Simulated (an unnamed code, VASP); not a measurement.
# Two plane-wave programs on NaI

The input INCAR:

```
PREC = Accurate
ENCUT = 500
EDIFF = 1E-6
ISMEAR = 0
SIGMA = 0.01
LREAL = False
LASPH = True
NELM = 120
ALGO = Normal
ISIF = 2
LWAVE = False
LCHARG = False
NBANDS = 14
GGA_COMPAT = False
```

File KPOINTS:

```
Automatic mesh
0
Gamma
  3 3 3
```

File POSCAR:

```
NaI
1.0
    0.0000000000      3.2417850349      3.2417850349
    3.2417850349      0.0000000000      3.2417850349
    3.2417850349      3.2417850349      0.0000000000
Na I
1 1
Direct
    0.0084400000      0.9944300000      0.9944600000
    0.5109400000      0.4948600000      0.4962900000
```

Input for the unnamed code:

```yaml
crystal:
  lattice:
    - [0.0, 3.241785034889286, 3.241785034889286]
    - [3.241785034889286, 0.0, 3.241785034889286]
    - [3.241785034889286, 3.241785034889286, 0.0]
  atoms:
    - { symbol: Na, position: [0.00844, 0.99443, 0.99446] }
    - { symbol: I, position: [0.51094, 0.49486, 0.49629] }
basis:
  ecutwfc: 540.0
  xc_grid: 2
kpoints:
  mp_grid:
    grid: [3, 3, 3]
hamiltonian:
  xc: lda
scf:
  convergence:
    dr2_threshold: 1.0e-09
  occupations:
    method: fixed
output:
  forces: true
  stress: true
```

Alike in both runs: task single point; functional LDA; k mesh 3 × 3 × 3; no spin polarisation.

|  | VASP | unnamed code |
| --- | --- | --- |
| version | VASP 6.6.1 | unnamed code |
| potentials or method | VASP PAW LDA potentials, release 64 (Na_pv, I), cutoff 500 eV | plane waves, PAW |
| occupations | gaussian, width 0.01 eV | fixed |
| valence electrons in the cell | 14 | 26 |

```tsv
	VASP	unnamed code	unnamed code less VASP
pressure (GPa)	-1.3	-1.4	-0.02
rms of the force components (eV/Å)	0.007	0.007	-0.0001
```

LDA's correlation is that of Perdew and Zunger in VASP and of Perdew and Wang (1992) in the unnamed code. Atom by atom the forces differ by 0.000 eV/Å (rms over components). VASP's potentials hold 14 valence electrons a cell and the unnamed code's 26, so a difference there can come from the potentials and not from the codes. The unnamed code's warnings: stress scf threshold loose.

The k mesh is coarse, so the values compare programs but aren't converged. Spin-orbit coupling is off throughout.
